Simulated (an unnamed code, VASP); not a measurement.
## BeB in VASP and in the unnamed code

Contents of INCAR:

```
SYSTEM = BeB
PREC = Accurate
ENCUT = 600
EDIFF = 1E-7
ISMEAR = 0
SIGMA = 0.1
LREAL = .False.
LASPH = .True.
NELM = 60
ALGO = Normal
ISIF = 3
LWAVE = .False.
LCHARG = .False.
GGA = PE
IBRION = 2
NSW = 90
EDIFFG = -0.04
```

KPOINTS

```
regular mesh
0
Gamma
  10 6 1
  0 0 0
```

File POSCAR:

```
BeB
1.0
    1.8526456091      0.0000000000      0.0000000000
   -0.4682750582      2.7653365620      0.0000000000
   -0.0276351275     -1.2791065105     18.5243670457
Be B
6 6
Direct
    0.9497638662      0.7682195736      0.3371064809
    0.0170637876      0.8543626619      0.8420856762
    0.0794918423      0.2498181377      0.5000735722
    0.0544397647      0.2253329118      0.9951421021
    0.0168468767      0.0574466763      0.1696096599
    0.0681491267      0.1758898926      0.6786170646
    0.5492389968      0.1892823445      0.4084385055
    0.5715160690      0.3273135362      0.9070332272
    0.5110468821      0.0691348824      0.0791387753
    0.5530133541      0.1602236480      0.5874107931
    0.4578461826      0.7664999218      0.2451493286
    0.5049165843      0.8231424801      0.7501948146
```

Input for the unnamed code:

```yaml
crystal:
  lattice:
    - [1.8526456091, 0.0, 0.0]
    - [-0.4682750582, 2.765336562, 0.0]
    - [-0.0276351275, -1.2791065105, 18.5243670457]
  atoms:
    - { symbol: Be, position: [0.9497638662, 0.7682195736, 0.3371064809] }
    - { symbol: Be, position: [0.0170637876, 0.8543626619, 0.8420856762] }
    - { symbol: Be, position: [0.0794918423, 0.2498181377, 0.5000735722] }
    - { symbol: Be, position: [0.0544397647, 0.2253329118, 0.9951421021] }
    - { symbol: Be, position: [0.0168468767, 0.0574466763, 0.1696096599] }
    - { symbol: Be, position: [0.0681491267, 0.1758898926, 0.6786170646] }
    - { symbol: B, position: [0.5492389968, 0.1892823445, 0.4084385055] }
    - { symbol: B, position: [0.571516069, 0.3273135362, 0.9070332272] }
    - { symbol: B, position: [0.5110468821, 0.0691348824, 0.0791387753] }
    - { symbol: B, position: [0.5530133541, 0.160223648, 0.5874107931] }
    - { symbol: B, position: [0.4578461826, 0.7664999218, 0.2451493286] }
    - { symbol: B, position: [0.5049165843, 0.8231424801, 0.7501948146] }
basis:
  ecutwfc: 420
kpoints:
  mp_grid: { grid: [10, 6, 1] }
hamiltonian:
  xc: pbe
scf:
  occupations: { method: gaussian, width: 0.1 }
  lower_state_search: "off"
output:
  forces: true
  stress: true
  eigenvalues: true
relax:
  adjacent_minimum: "off"
  f_tol: 0.04
  max_steps: 70
  cell: { stress_tol: 0.4 }
```

Change from the starting cell: the structure that the rattled cell fell into.

Alike in both runs: task relaxation of cell and atoms; functional PBE; k mesh 10 × 6 × 1; occupations gaussian, width 0.1 eV; no spin polarisation.

```csv
,VASP,unnamed code
version,VASP 6.6.1,unnamed code
potentials or method,"VASP PAW PBE potentials, release 64 (Be, B)","scalar-relativistic, plane waves, PAW"
plane-wave cutoff (eV),600,420
valence electrons in the cell,30,30
```

|  | VASP | unnamed code | unnamed code less VASP |
| --- | --- | --- | --- |
| gap on the k mesh at the Fermi level, each at its own relaxed structure (eV) | none | none | - |
| relaxed volume (Å³/atom) | 7.69 | 7.69 | 0.000 |
| relaxed length of the cell vector where the two differ most in proportion (Å) | 3.130 | 3.135 | +0.0051 |

A gap of «none» marks a metal or a gap that the smearing closes.

The k mesh is coarse, so the values compare programs but aren't converged.

Time and hardware:

|  | VASP | unnamed code |
| --- | --- | --- |
| wall time | not given | 82 s |
| run on | 1 core | 1 thread |
| processor | AMD EPYC 9R45 (Zen 5) | Intel Xeon Platinum 8488C (Sapphire Rapids) |
| launch command | `mpirun -np 1 vasp_std > vasp.out` | `dft run input.yaml --threads 1 --pin off --max-ram 2048MiB --backend cpu --events-out ev --progress --plain --runs-dir out` |

Each run was timed once on a host shared with other jobs, which can slow it. The unnamed code's time covers its whole relaxation, of 13 steps. The unnamed code was a development build. These times show the scale of the cost.
